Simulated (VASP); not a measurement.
A run of VASP 6.6.1 is set up as follows.

File INCAR:

```
SYSTEM = C
PREC = Accurate
ENCUT = 520
EDIFF = 1E-6
ISMEAR = 0
SIGMA = 0.05
LREAL = .FALSE.
LASPH = .TRUE.
NELM = 120
ALGO = Normal
ISIF = 2
LWAVE = .FALSE.
LCHARG = .FALSE.
LDIPOL = .TRUE.
IDIPOL = 3
DIPOL = 0.5 0.5 0.500
GGA = PE
IVDW = 12
NBANDS = 11
GGA_COMPAT = .FALSE.
NELMDL = -8
```

The input KPOINTS:

```
regular mesh
0
G
  48 48 1
  0 0 0
```

File POSCAR:

```
C
1.0
    2.4657310124      0.0000000000      0.0000000000
   -1.2328655062      2.1353856956      0.0000000000
    0.0000000000      0.0000000000     18.0000206375
C
2
Direct
    0.3333333333      0.6666666667      0.5000000000
    0.6666666667      0.3333333333      0.5000000000
```

Potentials or basis: VASP PAW PBE potentials, release 64 (C).

Launch:

```sh
$ cat potpaw_PBE.64/C/POTCAR > POTCAR
$ mpirun -np 1 vasp_std > vasp.out
```

(1) What does it give for the band gap on the k mesh?

(2) Predict the dispersion energy per atom.

## Answers

(1) zero (filled and empty bands touch).

(2) -0.089 eV.

Run time: the PBE+D3(BJ) single point behind this (2 atoms in its input) took 4.1 min of wall time on one MPI rank of Intel Xeon 8481C. The host was shared, so the time is rough.
